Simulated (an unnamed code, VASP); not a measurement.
**Two plane-wave programs on ScBSbP3**

```
CELL_PARAMETERS angstrom
4.21996 0.00000 0.00000
0.00000 4.64100 0.00000
0.00000 0.00000 6.87652
ATOMIC_POSITIONS crystal
Sc 0.00000 0.00000 0.00000
B 0.00000 0.00000 0.50000
Sb 0.50000 0.00000 0.50000
P 0.50000 0.50000 0.67831
P 0.50000 0.50000 0.32169
P 0.50000 0.50000 0.00000
```

Alike in both runs: functional PBE; k mesh 4 × 4 × 4; occupations gaussian, width 0.1 eV; no spin polarisation.

The unnamed code relaxed the structure, and its values are those at the end. VASP's run is a single point on that final structure, the one shown.

|  | VASP | unnamed code |
| --- | --- | --- |
| version | VASP 6.6.1 | unnamed code |
| potentials or method | VASP PAW PBE potentials, release 64 (Sc_sv, B, Sb_d_GW, P) | scalar-relativistic, plane waves, PAW |
| plane-wave cutoff (eV) | 560 | 420 |
| valence electrons in the cell | 44 | 44 |

VASP gave:

* gap on the k mesh at the Fermi level (eV): none
* pressure (GPa): -0.1
* rms of the force components (eV/Å): 0.006

Task: What did the unnamed code give for the same quantities?

Result: gap on the k mesh at the Fermi level (eV): none; pressure (GPa): 0.0; rms of the force components (eV/Å): 0.001.

A gap of «none» marks a metal or a gap that the smearing closes. With one functional, cell and mesh, what is left measures potentials, basis and numerics.

The k mesh is coarse, so the values compare programs but aren't converged. Neither program's run includes spin-orbit coupling.

Time and hardware:

|  | unnamed code | VASP |
| --- | --- | --- |
| wall time | 128 s | not given |
| run on | 1 thread | 1 core |
| processor | Intel Xeon at 2.5 GHz (Skylake/Cascade Lake) | AMD EPYC 7R13 (Zen 3) |
| launch command | `dft run input.yaml --threads 1 --pin off --max-ram 2560MiB --backend cpu --events-out ev --progress --plain --runs-dir out` | `mpirun -np 1 vasp_std > vasp.out` |

Each time is that of a single run on a shared host, so it is rough. The unnamed code's time covers its whole relaxation, of 9 steps. The unnamed code was a development build.
